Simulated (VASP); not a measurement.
A run of VASP 6.6.1:

POSCAR

```
YHg
1.0
    3.6820000000      0.0092050000      0.0000000000
    0.0092050000      3.6820000000      0.0000000000
    0.0000000000      0.0000000000      3.6820000000
Y Hg
1 1
Direct
    0.5000000000      0.5000000000      0.5000000000
    0.0000000000      0.0000000000      0.0000000000
```

Contents of INCAR.step1:

```
  ALGO = Normal
  EDIFF = 1E-4
  ENCUT = 520
  GGA = PE
  ISMEAR = 0
  LASPH = True
  LCHARG = False
  LREAL = False
  LWAVE = True
  NBANDS = 18
  NELM = 60
  PREC = Accurate
  SIGMA = 0.15
```

The input INCAR.step2:

```
  ALGO = Normal
  EDIFF = 1E-6
  ENCUT = 520
  ISIF = 2
  ISMEAR = 0
  ISTART = 1
  LASPH = True
  LCHARG = False
  LMIXTAU = True
  LREAL = False
  LWAVE = False
  METAGGA = R2SCAN
  NBANDS = 18
  NELM = 60
  PREC = Accurate
  SIGMA = 0.15
```

File KPOINTS:

```
k-points
0
Gamma
  14 14 14
```

Potentials or basis: VASP PAW PBE potentials, release 64 (Y_sv, Hg).

Run with:

```sh
$ cat potpaw_PBE.64/Y_sv/POTCAR potpaw_PBE.64/Hg/POTCAR > POTCAR
$ cp INCAR.step1 INCAR
$ mpirun -np 1 vasp_std > vasp.out
$ cp INCAR.step2 INCAR
$ mpirun -np 1 vasp_std > vasp.out
```

Hardware: 1 thread of Intel(R) Xeon(R) 6975P-C (Granite Rapids) (shared host).

How long does it take, and how much memory?

Run time: 8.3 min on 1 thread of Intel(R) Xeon(R) 6975P-C (Granite Rapids), on a shared host, peak memory 0.57 GiB. Counts: k points 456.
